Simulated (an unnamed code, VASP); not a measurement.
## Two plane-wave programs on GaN

```
Ga N
1.0
     3.15030    0.00000    0.00000
     0.00000    4.45520    0.00000
     0.00000    0.00000    3.15030
Ga N
2 2
Direct
  0.00000 0.00000 0.00000
  0.50000 0.50000 0.50000
  0.50000 0.25000 0.00000
  0.00000 0.75000 0.50000
```

Alike in both runs: task single point; functional LDA; k mesh 6 × 4 × 6; occupations gaussian, width 0.1 eV; no spin polarisation.

|  | VASP | unnamed code |
| --- | --- | --- |
| version | VASP 6.6.1 | unnamed code |
| potentials or method | VASP PAW LDA potentials, release 64 (Ga_d, N), cutoff 600 eV | scalar-relativistic, plane waves, PAW |
| valence electrons in the cell | 36 | 36 |

|  | VASP | unnamed code | unnamed code less VASP |
| --- | --- | --- | --- |
| gap on the k mesh at the Fermi level (eV) | 1.97 | 1.96 | -0.011 |
| least direct gap on the mesh (eV) | 1.97 | 1.96 | -0.011 |
| pressure (GPa) | 1.1 | 0.0 | -1.07 |

LDA's correlation is that of Perdew and Zunger in VASP and of Perdew and Wang (1992) in the unnamed code. The unnamed code's warnings: structure snapped to symmetry.

How long it took:

- unnamed code: 0.39 s of wall time on 4 threads of an AMD EPYC 9R45 (Zen 5), started by `dft run input.yaml --threads 4 --pin off --max-ram 10240MiB --backend cpu --events-out ev --progress --plain --runs-dir out`.

Each time is that of a single run on a host shared with other jobs, which can slow it. A run may also have computed things that aren't shown. The unnamed code was a development build. These times show the scale of the cost.
